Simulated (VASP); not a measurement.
Crystal: Cs4ErTe.

```xyz
6
Lattice="3.0929 1.7857 10.0955 -3.0929 1.7857 10.0955 0.0000 -3.5713 10.0955" Properties=species:S:1:pos:R:3 pbc="T T T"
Cs    0.0000    0.0000   11.3534
Cs    0.0000    0.0000   26.5094
Cs    0.0000    0.0000    3.7770
Cs    0.0000    0.0000   18.9330
Er    0.0000    0.0000    0.0000
Te    0.0000    0.0000   15.1432
```

The cell was generated, and may not be a known phase.

- Program: VASP 6.6.1
- Task: relaxation of cell and atoms
- Functional: PBE
- Potentials or basis: VASP PAW PBE potentials, release 64 (Cs_sv, Er_3, Te), 4f in core
- Cutoff: 500 eV
- k mesh: 3 × 3 × 3
- Occupations: gaussian, width 0.2 eV
- Spin: no spin polarisation

At the start: pressure 1.7 GPa; volume 55.76 Å³/atom.

Question: Where does the relaxation end?

Answer: Over 14 steps the energy falls by 148.7 meV/atom and the volume is 71.89 Å³/atom (+28.9 %); space group R-3m (No. 166, to 0.1 Å) before and after.

The path:
| step | energy change (eV) | largest force (eV/Å) | pressure (GPa) | volume (Å³) |
| --- | --- | --- | --- | --- |
| 1 | 0.0000 | 0.3967 | 1.74 | 334.54 |
| 2 | -0.2722 | 0.4088 | 0.93 | 364.77 |
| 3 | -0.4624 | 0.3903 | 0.09 | 415.93 |
| 4 | -0.4735 | 0.3775 | -0.08 | 430.84 |
| 5 | -0.4738 | 0.3757 | -0.10 | 433.20 |
| 6 | -0.5086 | 0.3707 | -0.10 | 433.01 |
| 7 | -0.6046 | 0.3470 | -0.10 | 432.32 |
| 8 | -0.7557 | 0.2715 | -0.06 | 430.38 |
| 9 | -0.8474 | 0.1836 | 0.19 | 424.38 |
| 10 | -0.8556 | 0.1336 | 0.11 | 425.97 |
| 11 | -0.8667 | 0.0827 | -0.16 | 446.03 |
| 12 | -0.8678 | 0.0942 | -0.10 | 441.43 |
| 13 | -0.8841 | 0.0821 | -0.06 | 436.72 |
| 14 | -0.8925 | 0.0657 | -0.01 | 431.32 |

Final structure:
```
Cs Er Te
1.0
     3.11422    1.79800   12.83841
    -3.11422    1.79800   12.83841
     0.00000   -3.59599   12.83841
Cs Er Te
4 1 1
Direct
  0.39697 0.39697 0.39697
  0.86569 0.86569 0.86569
  0.13431 0.13431 0.13431
  0.60303 0.60303 0.60303
  0.00000 0.00000 0.00000
  0.50000 0.50000 0.50000
```

Caveat: the k points lie up to 0.39 Å⁻¹ apart in the final cell, too coarse for converged energies and pressures of a metal; the volume moved by over 15 % at a fixed basis, so the end points are rough; the relaxation stopped at a loose force limit of 0.08 eV/Å, so its end isn't a converged minimum.

Time and hardware: the PBE cell relaxation behind this (6 atoms in its input) took 31 min of wall time on one MPI rank of Intel Xeon 6975P-C (Granite Rapids). Command: `mpirun -np 1 vasp_std > vasp.out`. The host was shared with other jobs, which can slow a run.
